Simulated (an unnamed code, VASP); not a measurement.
**One calculation of Cs3Ta, two programs**

```
Cs Ta
1.0
     5.99379    0.00000    0.00000
     0.00000    5.99379    0.00000
     0.00000    0.00000    5.98671
Cs Ta
3 1
Direct
  0.00000 0.50000 0.50000
  0.50000 0.00000 0.50000
  0.50000 0.50000 0.00000
  0.00000 0.00000 0.00000
```

Alike in both runs: functional PBE; k mesh 10 × 10 × 10; occupations gaussian, width 0.1 eV; no spin polarisation.

The unnamed code relaxed the structure, and its values are those at the end. VASP's run is a single point on that final structure, the one shown.

```csv
,VASP,unnamed code
version,VASP 6.6.1,unnamed code
potentials or method,"VASP PAW PBE potentials, release 64 (Cs_sv, Ta_pv)","scalar-relativistic, plane waves, PAW"
plane-wave cutoff (eV),520,420
valence electrons in the cell,38,40
```

|  | VASP | unnamed code | unnamed code less VASP |
| --- | --- | --- | --- |
| gap on the k mesh at the Fermi level (eV) | none | none | - |
| pressure (GPa) | 0.0 | 0.0 | -0.01 |

A gap of «none» marks a metal or a gap that the smearing closes. VASP's potentials hold 38 valence electrons a cell and the unnamed code's 40, so a difference there can come from the potentials and not from the codes.

Neither program's run includes spin-orbit coupling.

Time and hardware:

- unnamed code: 235 s of wall time on 1 thread of an Arm Neoverse V2, started by `dft run input.yaml --threads 1 --pin off --max-ram 2560MiB --backend cpu --events-out ev --progress --plain --runs-dir out`.

Each time is that of a single run on a shared host, so it is rough. The unnamed code's time covers its whole relaxation, of 8 steps. The unnamed code was a development build. These times show the scale of the cost.
